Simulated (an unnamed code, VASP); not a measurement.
One calculation of MoSeS, two programs

INCAR

```
PREC = Accurate
ENCUT = 400
EDIFF = 1E-6
ISMEAR = 0
SIGMA = 0.04
LREAL = F
LASPH = T
NELM = 120
ALGO = Normal
ISIF = 2
LWAVE = F
LCHARG = F
LDIPOL = T
IDIPOL = 3
DIPOL = 0.5 0.5 0.643
GGA = CA
NBANDS = 20
GGA_COMPAT = F
NELMDL = -8
```

File KPOINTS:

```
regular mesh
0
Gamma
  12 12 1
```

File POSCAR:

```
MoSeS
1.0
    3.1813233268      0.0000000000      0.0000000000
   -1.5906616634      2.7551068186      0.0000000000
    0.0000000000      0.0000000000     24.8279581040
S Mo Se
1 1 1
Direct
    0.6666666667      0.3333333333      0.5778627234
    0.0000000000      1.0000000000      0.6407839862
    0.6666666667      0.3333333333      0.7089875846
```

Input for the unnamed code:

```yaml
crystal:
  lattice:
    - [3.1813233268, 0.0, 0.0]
    - [-1.5906616634, 2.7551068186, 0.0]
    - [0.0, 0.0, 24.827958104]
  atoms:
    - { symbol: S, position: [0.6666666667, 0.3333333333, 0.5778627234] }
    - { symbol: Mo, position: [0.0, 1.0, 0.6407839862] }
    - { symbol: Se, position: [0.6666666667, 0.3333333333, 0.7089875846] }
basis:
  ecutwfc: 420
kpoints:
  mp_grid: { grid: [12, 12, 1] }
hamiltonian:
  xc: lda
  pseudopotentials: { kind: paw, paw: { folder: soft_1 } }
scf:
  occupations: { method: gaussian, width: 0.04 }
  n_extra_bands: 7
  max_iter: 160
output:
  forces: true
  eigenvalues: true
  write_density: true
  write_potential: true
  elf: true
  volumetric_format: npy
efield:
  axis: 3
  dipole_correction: true
```

Alike in both runs: task single point; functional LDA; k mesh 12 × 12 × 1; occupations gaussian, width 0.04 eV; no spin polarisation.

|  | VASP | unnamed code |
| --- | --- | --- |
| version | VASP 6.6.1 | unnamed code |
| potentials or method | VASP PAW LDA potentials, release 64 (S, Mo_sv, Se), cutoff 400 eV | scalar-relativistic, plane waves, PAW |
| valence electrons in the cell | 26 | 36 |

VASP gave:

| Property | Result |
| --- | --- |
| gap on the k mesh at the Fermi level (eV) | 1.69 |
| least direct gap on the mesh (eV) | 1.79 |
| rms of the force components (eV/Å) | 0.322 |

Estimate the unnamed code's values.

gap on the k mesh at the Fermi level (eV): 1.68; least direct gap on the mesh (eV): 1.79; rms of the force components (eV/Å): 0.316.

LDA's correlation is that of Perdew and Zunger in VASP and of Perdew and Wang (1992) in the unnamed code. Atom by atom the forces differ by 0.034 eV/Å (rms over components). VASP's potentials hold 26 valence electrons a cell and the unnamed code's 36, so a difference there can come from the potentials and not from the codes. The unnamed code's warnings: xc potential rough in thin density.

Run times:

- unnamed code: 4.8 s of wall time on 2 threads of an Intel Xeon 6975P-C (Granite Rapids), started by `dft run input.yaml --threads 2 --pin off --max-ram 5120MiB --backend cpu --events-out ev --progress --plain --runs-dir out`.

Each run was timed once on a host shared with other jobs, which can slow it. A time includes anything else that the run computed. The unnamed code was a development build.
